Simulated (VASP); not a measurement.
CoPdO2:

```
Co Pd O
1.0
     1.41500    0.81695    5.91433
    -1.41500    0.81695    5.91433
     0.00000   -1.63390    5.91433
Co Pd O
1 1 2
Direct
  0.50000 0.50000 0.50000
  0.00000 0.00000 0.00000
  0.88870 0.88870 0.88870
  0.11130 0.11130 0.11130
```

| Quantity | Value |
| --- | --- |
| Program | VASP 6.6.1 |
| Task | relaxation of the atoms |
| Functional | PBE |
| Potentials or basis | VASP PAW PBE potentials, release 64 (Co, Pd, O) |
| Cutoff | 520 eV |
| k mesh | 12 × 12 × 12 |
| Occupations | gaussian, width 0.05 eV |
| Spin | no spin polarisation |

At the start: pressure 5.5 GPa; volume 10.26 Å³/atom.

Q: How do energy, volume and symmetry change on relaxing?

A: Over 3 steps the energy falls by 2.7 meV/atom; space group R-3m (No. 166, to 0.05 Å).

Step by step:
| step | energy change (eV) | largest force (eV/Å) | pressure (GPa) |
| --- | --- | --- | --- |
| 1 | 0.0000 | 0.5395 | 5.54 |
| 2 | -0.0096 | 0.1700 | 6.25 |
| 3 | -0.0106 | 0.0003 | 6.04 |

Final structure:
```cif
data_structure
_symmetry_space_group_name_H-M 'P 1'
_symmetry_Int_Tables_number 1
_cell_length_a 6.1359
_cell_length_b 6.1359
_cell_length_c 6.1359
_cell_angle_alpha 26.666
_cell_angle_beta 26.666
_cell_angle_gamma 26.666
_cell_volume 41.02
loop_
_atom_site_label
_atom_site_type_symbol
_atom_site_fract_x
_atom_site_fract_y
_atom_site_fract_z
_atom_site_occupancy
Co1 Co 0.50000 0.50000 0.50000 1
Pd1 Pd 0.00000 0.00000 0.00000 1
O1 O 0.88759 0.88759 0.88759 1
O2 O 0.11241 0.11241 0.11241 1
```

Caveat: an odd number of electrons without spin polarisation forces a metal; a magnetic or distorted state may lie lower; the run has no spin polarisation.

The PBE relaxation behind this (4 atoms in its input) took 14 min (wall time) on one MPI rank of AMD EPYC 9R45 (Zen 5). Launch command: `mpirun -np 1 vasp_std > vasp.out`. The host was shared with other jobs, which can slow a run.
